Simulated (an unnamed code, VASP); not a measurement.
**MgSi3N2: VASP beside the unnamed code**

```
Mg Si N
1.0
     0.00000    3.12890    6.05741
     2.84755    0.00000    6.05741
     2.84755    3.12890    0.00000
Mg Si N
1 3 2
Direct
  0.00000 0.00000 0.00000
  0.31459 0.31459 0.68541
  0.68541 0.68541 0.31459
  0.50000 0.50000 0.50000
  0.50000 0.00000 0.50000
  0.00000 0.50000 0.00000
```

Alike in both runs: task single point; functional PBE; k mesh 4 × 4 × 4; occupations gaussian, width 0.1 eV; collinear spin.

|  | VASP | unnamed code |
| --- | --- | --- |
| version | VASP 6.6.1 | unnamed code |
| potentials or method | VASP PAW PBE potentials, release 64 (Mg, Si, N) | scalar-relativistic, plane waves, PAW |
| plane-wave cutoff (eV) | 520 | 420 |
| valence electrons in the cell | 24 | 32 |

```csv
,VASP,unnamed code,unnamed code less VASP
gap on the k mesh at the Fermi level (eV),none,none,-
pressure (GPa),0.2,0.3,+0.12
"traceless stress, the component that is largest in VASP (GPa)",0.38,0.33,-0.049
rms of the force components (eV/Å),0.023,0.023,+0.0007
net moment per atom (μB),0.00,0.00,0.000
```

Atom by atom the forces differ by 0.001 eV/Å (rms over components). A gap of «none» marks a metal or a gap that the smearing closes. VASP's potentials hold 24 valence electrons a cell and the unnamed code's 32, so a difference there can come from the potentials and not from the codes. The unnamed code's warnings: seeded moment not kept.

The k mesh is coarse, so the values compare programs but aren't converged.

Time and hardware:

- unnamed code: 22 s of wall time on 1 thread of an AMD EPYC (Zen 3), started by `dft run input.yaml --threads 1 --pin off --max-ram 2560MiB --backend cpu --events-out ev --progress --plain --runs-dir out`.

Each time is that of a single run on a host shared with other jobs, which can slow it. A run may also have computed things that aren't shown. The unnamed code was a development build.
